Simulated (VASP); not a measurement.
Set up this calculation in VASP 6.6.1, as the native input.

```yaml
Task: single point
Functional: PBE
Potentials_or_basis: VASP PAW PBE potentials, release 64 (Ho_3, Nb_sv, Se), 4f in core
Cutoff: 500 eV
k_mesh: 6 × 6 × 2
Occupations: gaussian, width 0.1 eV
Spin: no spin polarisation
Dipole_correction: no
Mended: yes
Further_INCAR_settings: ALGO = Normal; EDIFF = 1e-06; NBANDS = 28
```

The structure of HoNbSe3 lies in POSCAR:

```
HoNbSe3
1.0
    4.5986459900      0.0000000000      0.0000000000
   -2.2993229900      3.9825442500      0.0000000000
    0.0000000000      0.0000000000      8.4850717300
Ho Nb Se
1 1 3
Direct
    0.0000000000      0.0000000000      0.7246585800
    0.0000000000      0.0000000000      0.1713710200
    0.3333333300      0.6666666700      0.3942178500
    0.6666666700      0.3333333300      0.3942178500
    0.0000000000      0.0000000000      0.4613631400
```

The cell was built from a structure type or drawn by symmetry, and may not be a known phase.

One way to write it, as run:

INCAR

```
SYSTEM = HoNbSe3
PREC = Accurate ; ENCUT = 500
EDIFF = 1E-6 ; ISMEAR = 0
SIGMA = 0.1 ; LREAL = .FALSE.
LASPH = .TRUE. ; NELM = 200
ALGO = Normal ; ISIF = 2
LWAVE = .FALSE. ; LCHARG = .FALSE.
GGA = PE ; NBANDS = 28
GGA_COMPAT = .FALSE. ; LMAXMIX = 6
```

KPOINTS

```
Automatic mesh
0
G
  6 6 2
  0 0 0
```

Potentials or basis: VASP PAW PBE potentials, release 64 (Ho_3, Nb_sv, Se), 4f in core.

Launch:

```console
$ cat potpaw_PBE.64/Ho_3/POTCAR potpaw_PBE.64/Nb_sv/POTCAR potpaw_PBE.64/Se/POTCAR > POTCAR
$ mpirun -np 1 vasp_std > vasp.out
```

Results of the run:

The pressure is 8.3 GPa and the largest force is 6.743 eV/Å. The band gap on the k mesh is zero (bands 20 and 21 overlap by 0.47 eV).

Caveat: the k points lie up to 0.37 Å⁻¹ apart; spin-orbit coupling is left out, which moves the levels of the heavy elements; the 4f electrons are frozen in the core, so they carry no moment and show no levels; the run has no spin polarisation; forces of over 1 eV/Å act on the atoms, so gaps and moduli don't describe the material at rest.

It took 48 s on 1 thread of Intel(R) Xeon(R) 6975P-C (Granite Rapids), with other jobs on the host, peak memory 0.29 GiB.
